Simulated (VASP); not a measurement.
AlCo: relaxation of cell and atoms with PBE

AlCo:

```
CELL_PARAMETERS angstrom
2.94683 0.00000 0.00000
0.00000 2.94683 0.00000
0.00000 0.00000 2.94683
ATOMIC_POSITIONS crystal
Al 0.50000 0.50000 0.50000
Co 0.00000 0.00000 0.00000
```

```yaml
Program: VASP 6.6.1
Task: relaxation of cell and atoms
Functional: PBE
Potentials_or_basis: VASP PAW PBE potentials, release 64 (Al, Co)
Cutoff: 600 eV
k_mesh: 6 × 6 × 6
Occupations: gaussian, width 0.1 eV
Spin: collinear spin, ferromagnetic start
Starting_moments: "[0.0, 0.35] μB"
Dipole_correction: no
Further_INCAR_settings: ALGO = Normal; EDIFF = 1e-06; IBRION = 2; EDIFFG = -0.05; NSW = 80; ISIF = 3
```

```json
{
  "Relaxed volume": "11.62 Å³/atom",
  "Relaxed cell": "a = 2.853 Å, b = 2.853 Å, c = 2.853 Å, α = 90.00°, β = 90.00°, γ = 90.00°",
  "Space group after relaxing (to 0.05 Å)": "Pm-3m (No. 221)",
  "Energy gained by relaxing": "57.1 meV/atom",
  "Ionic steps": "3",
  "Pressure after relaxing": "-0.1 GPa",
  "Band gap on the k mesh": "zero (filled and empty bands overlap)",
  "Net moment": "0.00 μB per cell",
  "Valence electrons inside the program's atomic spheres": "Al 0.82; Co 8.44"
}
```

Step by step:
```csv
step,energy change (eV),largest force (eV/Å),pressure (GPa),volume (Å³)
1,0.0000,0.0000,-14.13,25.59
2,-0.0460,0.0000,14.67,21.64
3,-0.1142,0.0000,-0.09,23.23
```

Final structure:
```
CELL_PARAMETERS angstrom
2.85347 0.00000 0.00000
0.00000 2.85347 0.00000
0.00000 0.00000 2.85347
ATOMIC_POSITIONS crystal
Al 0.50000 0.50000 0.50000
Co 0.00000 0.00000 0.00000
```

Levels at points of the mesh, in eV from the Fermi level:
Spin up:
```
           k point  band 3  band 4  band 5  band 6  band 7  band 8  band 9  band 10
(0.00, 0.00, 0.00)   -2.99   -0.88   -0.88   -0.88    5.88    5.88    5.88     8.66
(0.50, 0.00, 0.00)   -2.40   -1.75   -1.75   -0.77    0.13    8.33   10.53    10.53
(0.50, 0.50, 0.00)   -2.73   -2.73   -1.54   -1.54   -0.28    2.36    3.38    12.64
(0.50, 0.50, 0.50)   -3.97   -0.24   -0.24    2.32    2.32    2.32    4.01     5.25
```
Spin down:
```
           k point  band 2  band 3  band 4  band 5  band 6  band 7  band 8  band 9  band 10
(0.00, 0.00, 0.00)   -2.99   -2.99   -0.88   -0.88   -0.88    5.88    5.88    5.88     8.66
(0.50, 0.00, 0.00)   -6.67   -2.40   -1.75   -1.75   -0.77    0.13    8.33   10.53    10.53
(0.50, 0.50, 0.00)   -3.09   -2.73   -2.73   -1.54   -1.54   -0.28    2.36    3.38    12.64
(0.50, 0.50, 0.50)   -3.97   -3.97   -0.24   -0.24    2.32    2.32    2.32    4.01     5.25
```

Run time: 23 s on 1 thread of Intel(R) Xeon(R) Platinum 8488C (Sapphire Rapids), on a shared host, peak memory 0.16 GiB.
